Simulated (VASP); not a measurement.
Wanted: the native input for a VASP 6.6.1 run.

```
Task                   : single point
Functional             : LDA
Potentials or basis    : VASP PAW LDA potentials, release 64 (Ca_sv, Al, Si, H)
Cutoff                 : 500 eV
k mesh                 : 9 × 9 × 8
Occupations            : gaussian, width 0.03 eV
Spin                   : no spin polarisation
Dipole correction      : no
Further INCAR settings : ALGO = Normal; EDIFF = 1e-06; NBANDS = 17
```

The structure of CaAlSiH lies in POSCAR:

```
CaAlSiH
1.0
    4.1234972096      0.0000000000      0.0000000000
   -2.0617486048      3.5710533359      0.0000000000
    0.0000000000      0.0000000000      4.4945757593
Ca Al Si H
1 1 1 1
Direct
    1.0000000000      0.0000000000      0.0181136534
    0.6666666667      0.3333333333      0.4686103795
    0.3333333333      0.6666666667      0.5459308152
    0.6666666667      0.3333333333      0.0680595917
```

This cell differs from its parent crystal: atoms displaced along a vibrational mode, the cell strained.

One way to write it, as run:

INCAR

```
  PREC = Accurate
  ENCUT = 500
  EDIFF = 1E-6
  ISMEAR = 0
  SIGMA = 0.03
  LREAL = F
  LASPH = T
  NELM = 120
  ALGO = Normal
  ISIF = 2
  LWAVE = F
  LCHARG = T
  LELF = T
  LVHAR = T
  NBANDS = 17
  GGA_COMPAT = F
```

KPOINTS

```
regular mesh
0
Gamma
  9 9 8
```

Potentials or basis: VASP PAW LDA potentials, release 64 (Ca_sv, Al, Si, H).

Launch:

```console
$ cat potpaw_LDA.64/Ca_sv/POTCAR potpaw_LDA.64/Al/POTCAR potpaw_LDA.64/Si/POTCAR potpaw_LDA.64/H/POTCAR > POTCAR
$ mpirun -np 1 vasp_std > vasp.out
```

Results of the run:

```
Pressure               : -1.5 GPa
Largest force          : 0.268 eV/Å
Band gap on the k mesh : 0.10 eV (least direct gap 0.97 eV)
```

Caveat: the cell differs from its parent crystal (atoms displaced along a vibrational mode, the cell strained).

Wall time 56 s on 1 thread of Intel Xeon 8481C, with other jobs on the host, peak memory 0.23 GiB.
